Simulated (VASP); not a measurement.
# Ge (a cell with a defect) in VASP: single point with PBE

Aim: the single point of Ge (a cell with a defect) with PBE.

All numbers are computed with VASP 6.6.1; they aren't measurements. Logs are shortened: lines on timing, memory, paths and dates and some standing lists are left out, and cuts for length are marked.

### Step 1. The cell of the first run

The cell holds a defect, 53 atoms: a = 12.032 Å, b = 12.032 Å, c = 12.032 Å, α = 60.00°, β = 60.00°, γ = 60.00°.

### Step 2. Single point, PBE

Input file INCAR:

```
SYSTEM = Ge
  ALGO = Normal
  EDIFF = 1E-6
  ENCUT = 410
  GGA = PE
  GGA_COMPAT = .FALSE.
  ISIF = 2
  ISMEAR = -1
  LASPH = .TRUE.
  LCHARG = .FALSE.
  LREAL = Auto
  LWAVE = .FALSE.
  NBANDS = 403
  NELM = 120
  PREC = Accurate
  SIGMA = 0.01
```

Input file KPOINTS:

```
Automatic mesh
0
Gamma
  1 1 1
  0.25 0.25 0.25
```

Input file POSCAR:

```
Ge
1.0
    0.0000000000      8.5082529600      8.5082529600
    8.5082529600      0.0000000000      8.5082529600
    8.5082529600      8.5082529600      0.0000000000
Ge
53
Direct
    0.0006351480     -0.0001137719      0.0005594568
    0.0837229456      0.0836012990      0.0837780686
    0.0014258509      0.0021627824      0.3335844049
    0.0858865508      0.0854205327      0.4157957593
    0.0000709311     -0.0006102898      0.6661476247
    0.0832801403      0.0829307148      0.7504699884
    0.0021903439      0.3331969575      0.0024774769
    0.0862361525      0.4153716417      0.0862266324
    0.0030254742      0.3369795789      0.3377532983
    0.1064026897      0.4120146658      0.4126028007
    0.0001885816      0.3334947272      0.6649825207
    0.0843849499      0.4146542794      0.7496895696
    0.0000693444      0.6656096177      0.0000179825
    0.0834527962      0.7497429296      0.0835437667
   -0.0003456644      0.6647162498      0.3340595318
    0.0838710959      0.7497996980      0.4148455055
   -0.0007604969      0.6650817185      0.6653891847
    0.0826458150      0.7487387281      0.7493824561
    0.3335986263      0.0018710657      0.0014274963
    0.4158030464      0.0852683275      0.0857492723
    0.3373549792     -0.0003980253      0.3372191111
    0.4116351519      0.1033728080      0.4115454743
    0.3336951209      0.0001485029      0.6642788510
    0.4150887399      0.0843687891      0.7487796884
    0.3377502424      0.3368149153      0.0023022940
    0.4123432879      0.4116437319      0.1059575925
    0.3780494674      0.3798521877      0.3787714723
    0.3360524203      0.3356479895      0.6445933173
    0.4118709230      0.4109699155      0.7465909899
    0.3339383553      0.6644687254     -0.0001044868
    0.4148576701      0.7495162673      0.0840118416
    0.3352393862      0.6433311898      0.3352979176
    0.4116799320      0.7440016217      0.4116194025
    0.3329556036      0.6623613010      0.6630609746
    0.4158043980      0.7461907903      0.7462334547
    0.6661952256     -0.0006205152      0.0000192166
    0.7505574917      0.0828341615      0.0832883088
    0.6642485275      0.0002737930      0.3337148664
    0.7486754954      0.0845331590      0.4151532067
    0.6655886968     -0.0014782118      0.6655942209
    0.7493765794      0.0820994043      0.7493286260
    0.6647257112      0.3333807203      0.0005472921
    0.7493081752      0.4147277375      0.0846900654
    0.6448896766      0.3358852297      0.3363533634
    0.7472800268      0.4110275654      0.4118490031
    0.6633575102      0.3325242577      0.6633097919
    0.7467457221      0.4152693293      0.7470120517
    0.6654259137      0.6651227963     -0.0008263741
    0.7494160117      0.7487162206      0.0826580972
    0.6631572929      0.6624255328      0.3329966814
    0.7461551778      0.7463841320      0.4158802067
    0.6655232310      0.6652165875      0.6656500490
    0.7490857442      0.7484663456      0.7490441375
```

Potentials or basis: VASP PAW PBE potentials, release 64 (Ge_d).

On the command line:

```bash
$ cat potpaw_PBE.64/Ge_d/POTCAR > POTCAR
$ mpirun -np 1 vasp_std > vasp.out
```

OUTCAR:

```text
SYSTEM = Ge
   EDIFF = 1E-6
   ENCUT = 410
   GGA = PE
   ISIF = 2
   ISMEAR = -1
   LASPH = .TRUE.
   LREAL = Auto
   NELM = 120
   PREC = Accurate

 ion  position               nearest neighbor table
   1  0.001  1.000  0.001-   2 2.46  37 2.46   6 2.46  14 2.46
   2  0.084  0.084  0.084-   7 2.45   3 2.45  19 2.46   1 2.46
   3  0.001  0.002  0.334-   2 2.45   4 2.46  16 2.48  39 2.48
   4  0.086  0.085  0.416-   3 2.46   5 2.46  21 2.47   9 2.47
   5  0.000  0.999  0.666-   4 2.46  18 2.46  41 2.46   6 2.47
   6  0.083  0.083  0.750-   1 2.46  23 2.46  11 2.46   5 2.47
   7  0.002  0.333  0.002-   2 2.45   8 2.46  12 2.48  43 2.48
   8  0.086  0.415  0.086-   7 2.46  13 2.46  25 2.47   9 2.47
   9  0.003  0.337  0.338-   8 2.47   4 2.47  10 2.50  45 2.52
  10  0.106  0.412  0.413-  11 2.49  15 2.49   9 2.50
  11  0.000  0.333  0.665-  12 2.46   6 2.46  47 2.49  10 2.49
  12  0.084  0.415  0.750-  11 2.46  17 2.46  28 2.48   7 2.48
  13  0.000  0.666  0.000-   8 2.46  18 2.46  49 2.46  14 2.47
  14  0.083  0.750  0.084-   1 2.46  30 2.46  15 2.46  13 2.47
  15  1.000  0.665  0.334-  16 2.46  14 2.46  51 2.49  10 2.49
  16  0.084  0.750  0.415-  15 2.46  17 2.46   3 2.48  32 2.48
  17  0.999  0.665  0.665-  53 2.46  12 2.46  16 2.46  18 2.47
  18  0.083  0.749  0.749-  34 2.46  13 2.46   5 2.46  17 2.47
  19  0.334  0.002  0.001-   2 2.46  20 2.46  31 2.48  24 2.48
  20  0.416  0.085  0.086-  19 2.46  36 2.46  21 2.47  25 2.47
  21  0.337  1.000  0.337-   4 2.47  20 2.47  22 2.49  33 2.52
  22  0.412  0.103  0.412-  21 2.49  38 2.49  23 2.49
[... 29 lines left out ...]
  52  0.666  0.665  0.666-  35 2.45  51 2.45  47 2.46  53 2.46
  53  0.749  0.748  0.749-  40 2.46  48 2.46  17 2.46  52 2.46

  LATTYP: Found a face centered cubic cell.
 ALAT       =    17.0165059200

  Lattice vectors:

 A1 = (   0.0000000000,   8.5082529600,   8.5082529600)
 A2 = (   8.5082529600,   0.0000000000,   8.5082529600)
 A3 = (   8.5082529600,   8.5082529600,   0.0000000000)

Analysis of symmetry for initial positions (statically):
=====================================================================
 Subroutine PRICEL returns:
 Original cell was already a primitive cell.

 Routine SETGRP: Setting up the symmetry group for a
 face centered cubic supercell.

 Subroutine GETGRP returns: Found  1 space group operations
 (whereof  1 operations were pure point group operations)
 out of a pool of 48 trial point group operations.

The static configuration has the point symmetry C_1 .

Analysis of symmetry for dynamics (positions and initial velocities):
=====================================================================
 Subroutine PRICEL returns:
 Original cell was already a primitive cell.

 Routine SETGRP: Setting up the symmetry group for a
 face centered cubic supercell.

 Subroutine GETGRP returns: Found  1 space group operations
 (whereof  1 operations were pure point group operations)
 out of a pool of 48 trial point group operations.

The dynamic configuration has the point symmetry C_1 .

 Subroutine INISYM returns: Found  1 space group operations
 (whereof  1 operations are pure point group operations),
 and found     1 'primitive' translations

----------------------------------------------------------------------------------------

                                     Primitive cell

  volume of cell :    1231.8311

  direct lattice vectors                    reciprocal lattice vectors
     0.000000000  8.508252960  8.508252960    -0.058766471  0.058766471  0.058766471
     8.508252960  0.000000000  8.508252960     0.058766471 -0.058766471  0.058766471
     8.508252960  8.508252960  0.000000000     0.058766471  0.058766471 -0.058766471

  length of vectors
    12.032486728 12.032486728 12.032486728     0.101786513  0.101786513  0.101786513

  position of ions in fractional coordinates (direct lattice)
     0.000635148  0.999886228  0.000559457
     0.083722946  0.083601299  0.083778069
     0.001425851  0.002162782  0.333584405
     0.085886551  0.085420533  0.415795759
     0.000070931  0.999389710  0.666147625
     0.083280140  0.082930715  0.750469988
[... 45 lines left out ...]
     0.665523231  0.665216587  0.665650049
     0.749085744  0.748466346  0.749044138

  ion indices of the primitive-cell ions
   primitive index   ion index
                 1           1
                 2           2
                 3           3
                 4           4
                 5           5
                 6           6
[... 45 lines left out ...]
                52          52
                53          53

----------------------------------------------------------------------------------------

 KPOINTS: Automatic mesh

Automatic generation of k-mesh.
 Grid dimensions read from file:
 generate k-points for:    1    1    1

 Generating k-lattice:

  Cartesian coordinates                     Fractional coordinates (reciprocal lattice)
    -0.058766471  0.058766471  0.058766471     1.000000000  0.000000000  0.000000000
     0.058766471 -0.058766471  0.058766471     0.000000000  1.000000000  0.000000000
     0.058766471  0.058766471 -0.058766471     0.000000000  0.000000000  1.000000000

  Length of vectors
     0.101786513  0.101786513  0.101786513

  Shift w.r.t. Gamma in fractional coordinates (k-lattice)
     0.250000000  0.250000000  0.250000000

 Subroutine IBZKPT returns following result:
 ===========================================

 Found      4 irreducible k-points:

 Following reciprocal coordinates:
            Coordinates               Weight
  0.250000  0.250000  0.250000      2.000000
  0.250000  0.000000  0.000000      2.000000
  0.000000  0.000000 -0.250000      2.000000
  0.000000  0.250000  0.000000      2.000000
   k-points           NKPTS =      4   k-points in BZ     NKDIM =      4   number of bands    NBANDS=    403
   number of dos      NEDOS =    301   number of ions     NIONS =     53
   total plane-waves  NPLWV = 512000
   dimension x,y,z NGX =    80 NGY =   80 NGZ =   80
   dimension x,y,z NGXF=   160 NGYF=  160 NGZF=  160
   ions per type =              53
   NGX,Y,Z   is equivalent  to a cutoff of  11.05, 11.05, 11.05 a.u.
   NGXF,Y,Z  is equivalent  to a cutoff of  22.11, 22.11, 22.11 a.u.
 SYSTEM =  Ge
   PREC   = accura    normal or accurate (medium, high low for compatibility)
   ISTART =      0    job   : 0-new  1-cont  2-samecut
   ICHARG =      2    charge: 1-file 2-atom 10-const
   ISPIN  =      1    spin polarized calculation?
   LNONCOLLINEAR =      F non collinear calculations
   LSORBIT =      F    spin-orbit coupling
   LASPH  =      T    aspherical Exc in radial PAW
   ENCUT  =  410.0 eV  30.13 Ry    5.49 a.u.  19.87 19.87 19.87*2*pi/ulx,y,z
   NELM   =    120;   NELMIN=  2; NELMDL= -5     # of ELM steps
   EDIFF  = 0.1E-05   stopping-criterion for ELM
   LREAL  =      T    real-space projection
   EDIFFG = 0.1E-04   stopping-criterion for IOM
   NSW    =      0    number of steps for IOM
   IBRION =     -1    ionic relax: 0-MD 1-quasi-New 2-CG
   NFREE  =      0    steps in history (QN), initial steepest desc. (CG)
   ISIF   =      2    stress and relaxation
   ISYM   =      2    0-nonsym 1-usesym 2-fastsym
   POTIM  = 0.5000    time-step for ionic-motion
   TEBEG  =    0.0;   TEEND  =   0.0 temperature during run
   PSTRESS=    0.0 pullay stress
   NELECT =     742.0000    total number of electrons
   NUPDOWN=      -1.0000    fix difference up-down
   EMIN   =  10.00;   EMAX   =-10.00  energy-range for DOS
   EFERMI =   0.00;   METHOD = LEGACY
   ISMEAR =    -1;   SIGMA  =   0.01  broadening in eV -4-tet -1-fermi 0-gaus
   EFERMI_NEDOS =   21; number of points for ismear=-14 and -15
   IALGO  =     38    algorithm
   IMIX   =      4    mixing-type and parameters
     AMIX     =   0.40;   BMIX     =  1.00
     AMIX_MAG =   1.60;   BMIX_MAG =  1.00
  volume/ion in A,a.u.               =      23.24       156.85
  Fermi-wavevector in a.u.,A,eV,Ry     =   1.382587  2.612710 26.008166  1.911546
  Thomas-Fermi vector in A             =   2.507264
   LORBIT       =      0    0 simple, 1 ext, 2 COOP (PROOUT), +10 PAW based schemes
   GGA     = PE    functional components
   LHFCALC =     F    Hartree Fock is set to
   AEXX    =    0.0000 exact exchange contribution
   IVDW    =     0    specifies the selected vdW correction
   LEPSILON=     F    determine dielectric tensor
   LRPA    =     F    only Hartree local field effects (RPA)
 non-spin polarized calculation
  energy-cutoff  :      410.00
  volume of cell :     1231.83
 maximum number of plane-waves:     23207
 NGX is ok and might be reduce to    80
   NGX = 39   NGY = 39   NGZ = 39

 number of electron     742.0000041 magnetization

 Free energy of the ion-electron system (eV)
  ---------------------------------------------------
  ext. energy  EPLUGINS =         0.00000000
  ---------------------------------------------------
  free energy    TOTEN  =      -229.05781391 eV

  energy without entropy =     -229.05781391  energy(sigma->0) =     -229.05781391

 E-fermi :   4.5861     XC(G=0):  -9.8026

 val. band max:        4.3370662339   @ k =   0.0000   0.2500   0.0000
 cond. band min:       4.9393048526   @ k =   0.2500   0.0000   0.0000
 fundamental gap:      0.6022386187
 Fermi energy:         4.5861348027

 k-point     1 :       0.2500    0.2500    0.2500
  band No.  band energies     occupation
      1     -20.1154      2.00000
      2     -20.1112      2.00000
      3     -20.1108      2.00000
      4     -20.1072      2.00000
      5     -20.1002      2.00000
      6     -20.0995      2.00000
[... 1533 lines left out ...]
    382       5.8890      0.00000
    383       5.9440      0.00000
 [bands above 383 left out]

------------------------ aborting loop because EDIFF is reached ----------------------------------------

  FORCE on cell =-STRESS in cart. coord.  units (eV):
  Direction    XX          YY          ZZ          XY          YZ          ZX
  --------------------------------------------------------------------------------------
  -------------------------------------------------------------------------------------
  Total       16.2544033     16.1853856     16.2290216     -0.8736591     -0.8958283     -0.7869994
  in kB       21.1412391     21.0514714     21.1082265     -1.1363219     -1.1651563     -1.0236083
  external PRESSURE =      21.1003123 kB  Pullay stress =       0.0000000 kB

 VOLUME and BASIS-vectors are now :
 -----------------------------------------------------------------------------
  energy-cutoff  :      410.00
  volume of cell :     1231.83
      direct lattice vectors                 reciprocal lattice vectors
     0.000000000  8.508252960  8.508252960    -0.058766471  0.058766471  0.058766471
     8.508252960  0.000000000  8.508252960     0.058766471 -0.058766471  0.058766471
     8.508252960  8.508252960  0.000000000     0.058766471  0.058766471 -0.058766471

 POSITION                                       TOTAL-FORCE (eV/Angst)
 -----------------------------------------------------------------------------------
      8.51204      0.01016      8.51269        -0.029402     -0.032154     -0.030815
      1.42411      1.42514      1.42364         0.020623      0.032720      0.023564
      2.85662      2.85035      0.03053        -0.048484     -0.061758     -0.094347
      4.26448      4.26844      1.45752         0.035436      0.032172      0.029849
     14.17081      5.66836      8.50366         0.041241      0.036124      0.003207
      7.09078      7.09376      1.41416        -0.002606     -0.007905      0.002798
[... 45 lines left out ...]
     11.32335     11.32596     11.32227        -0.044089     -0.035622     -0.042355
     12.74120     12.74647     12.74155         0.013838      0.014065      0.013604
 -----------------------------------------------------------------------------------
    total drift:                                0.007598      0.000388      0.006828

  FREE ENERGIE OF THE ION-ELECTRON SYSTEM (eV)
  ---------------------------------------------------
  free  energy   TOTEN  =      -229.0578139079 eV

  energy  without entropy=     -229.0578139079  energy(sigma->0) =     -229.05781391
```

It took 1.8 h on 1 thread of Intel Xeon 8259CL, shared host; peak memory 1.5 GiB.

Results:

```
Free energy            : -229.0578 eV
Pressure               : 2.1 GPa
Largest force          : 0.358 eV/Å
Band gap on the k mesh : 0.60 eV
```

Forces on the atoms (eV/Å):
```
Ge  -0.029 -0.032 -0.031
Ge   0.021  0.033  0.024
Ge  -0.048 -0.062 -0.094
Ge   0.035  0.032  0.030
Ge   0.041  0.036  0.003
Ge  -0.003 -0.008  0.003
Ge  -0.051 -0.119 -0.055
Ge   0.031  0.034  0.031
Ge  -0.331 -0.083 -0.084
Ge   0.179  0.127  0.139
Ge   0.005 -0.115 -0.024
Ge   0.015  0.097 -0.019
Ge   0.041  0.004  0.039
Ge   0.000 -0.003  0.000
Ge  -0.004 -0.013 -0.125
Ge   0.002 -0.016  0.070
Ge   0.017  0.010  0.013
Ge  -0.004 -0.042 -0.038
Ge  -0.088 -0.061 -0.051
Ge   0.028  0.033  0.036
Ge  -0.080 -0.321 -0.080
Ge   0.185  0.197  0.180
Ge  -0.144  0.010 -0.037
Ge   0.079  0.027 -0.031
Ge  -0.082 -0.082 -0.329
Ge   0.152  0.135  0.184
Ge   0.102  0.135  0.113
Ge  -0.145 -0.164 -0.225
Ge   0.077  0.081  0.340
Ge  -0.134 -0.017 -0.003
Ge   0.067 -0.019  0.006
Ge  -0.116 -0.213 -0.120
Ge   0.081  0.339  0.083
Ge  -0.042 -0.037 -0.034
Ge   0.157  0.058  0.067
Ge   0.004  0.036  0.039
Ge   0.004 -0.009 -0.004
Ge  -0.039  0.012 -0.140
Ge  -0.032  0.029  0.086
Ge   0.018  0.007  0.015
Ge  -0.038 -0.003 -0.038
Ge  -0.031 -0.119  0.008
Ge  -0.023  0.101  0.021
Ge  -0.228 -0.175 -0.159
Ge   0.339  0.079  0.077
Ge  -0.037 -0.037 -0.038
Ge   0.066  0.129  0.063
Ge   0.016  0.010  0.014
Ge  -0.038 -0.042 -0.003
Ge  -0.035 -0.038 -0.042
Ge   0.069  0.057  0.149
Ge  -0.044 -0.036 -0.042
Ge   0.014  0.014  0.014
```

Levels at points of the mesh, in eV from the valence-band top:
| k point | band 367 | band 368 | band 369 | band 370 | band 371 | band 372 | band 373 | band 374 | band 375 | band 376 |
| --- | --- | --- | --- | --- | --- | --- | --- | --- | --- | --- |
| (0.25, 0.25, 0.25) | -0.47 | -0.33 | -0.33 | -0.07 | -0.07 | 0.65 | 0.66 | 0.78 | 1.28 | 1.35 |
